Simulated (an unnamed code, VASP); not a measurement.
One calculation of HgTe, two programs

INCAR

```
ALGO     = Normal         # electronic algorithm
EDIFF    = 1E-7           # SCF threshold, eV
ENCUT    = 520            # plane-wave cutoff, eV
ISIF     = 2              # what is computed and relaxed
ISMEAR   = 0              # smearing method
LASPH    = T              # aspherical terms in the spheres
LCHARG   = F              # write CHGCAR
LREAL    = F              # projectors in reciprocal space
LWAVE    = F              # write WAVECAR
NBANDS   = 36             # bands
NELM     = 60             # most SCF steps
PREC     = Accurate       # precision mode
SIGMA    = 0.01           # smearing width, eV
```

File KPOINTS:

```
k-points
0
Gamma
  6 6 4
```

File POSCAR:

```
HgTe
1.0
    4.6554375016      0.0000000000      0.0000000000
   -2.3277187508      4.0317271421      0.0000000000
    0.0000000000      0.0000000000     10.4231886400
Hg Te
3 3
Direct
    0.6838584700      0.0000000000      0.3333333333
    0.0000000000      0.6838584700      0.6666666667
    0.3161415300      0.3161415300      0.0000000000
    0.5144290500      0.0000000000      0.8333333333
    0.0000000000      0.5144290500      0.1666666667
    0.4855709500      0.4855709500      0.5000000000
```

input.yaml

```yaml
crystal:
  lattice:
    - [4.6554375016, 0.0, 0.0]
    - [-2.3277187508, 4.0317271421, 0.0]
    - [0.0, 0.0, 10.42318864]
  atoms:
    - { symbol: Hg, position: [0.68385847, 0.0, 0.3333333333] }
    - { symbol: Hg, position: [0.0, 0.68385847, 0.6666666667] }
    - { symbol: Hg, position: [0.31614153, 0.31614153, 0.0] }
    - { symbol: Te, position: [0.51442905, 0.0, 0.8333333333] }
    - { symbol: Te, position: [0.0, 0.51442905, 0.1666666667] }
    - { symbol: Te, position: [0.48557095, 0.48557095, 0.5] }
kpoints:
  mp_grid: { grid: [6, 6, 4] }
  band_path:
    path:
      - [0.0, 0.0, 0.0]
      - [0.5, 0.0, 0.0]
      - [0.3333333333, 0.3333333333, 0.0]
      - [0.0, 0.0, 0.5]
      - [0.5, 0.0, 0.5]
      - [0.3333333333, 0.3333333333, 0.5]
      - [0.05, 0.0, 0.0]
    npoints: 1
hamiltonian:
  xc: lda
scf:
  occupations: { method: fixed }
  n_extra_bands: 5
output:
  forces: true
  stress: true
  eigenvalues: true
```

Alike in both runs: functional LDA; k mesh 6 × 6 × 4; no spin polarisation.

|  | VASP | unnamed code |
| --- | --- | --- |
| version | VASP 6.6.1 | unnamed code |
| potentials or method | VASP PAW LDA potentials, release 64 (Hg, Te) | unnamed-code PAW |
| plane-wave cutoff (eV) | 520 | 420 |
| occupations | gaussian, width 0.01 eV | fixed |
| valence electrons in the cell | 54 | 108 |
| task | single point | band structure |

|  | VASP | unnamed code | unnamed code less VASP |
| --- | --- | --- | --- |
| gap on the k mesh at the Fermi level (eV) | 0.56 | 0.57 | +0.009 |
| least direct gap on the mesh (eV) | 0.74 | 0.74 | +0.003 |
| pressure (GPa) | -2.9 | -3.2 | -0.27 |
| traceless stress, the component that is largest in VASP (GPa) | -0.23 | -0.29 | -0.063 |
| rms of the force components (eV/Å) | 0.029 | 0.051 | +0.0216 |

LDA's correlation is that of Perdew and Zunger in VASP and of Perdew and Wang (1992) in the unnamed code. Atom by atom the forces differ by 0.028 eV/Å (rms over components). VASP's potentials hold 54 valence electrons a cell and the unnamed code's 108, so a difference there can come from the potentials and not from the codes.

Neither program's run includes spin-orbit coupling.

Time and hardware:

|  | VASP | unnamed code |
| --- | --- | --- |
| wall time | not given | 9.9 s |
| run on | 1 core | 2 threads |
| processor | Intel Xeon 6975P-C (Granite Rapids) | AMD EPYC 7R13 (Zen 3) |
| launch command | `mpirun -np 1 vasp_std > vasp.out` | `dft run input.yaml --threads 2 --pin off --max-ram 29491MiB --backend cpu --events-out ev --progress --plain --runs-dir out` |

Each run was timed once on a shared host, so it is rough. A time includes anything else that the run computed. The unnamed code was a development build. These times show the scale of the cost.
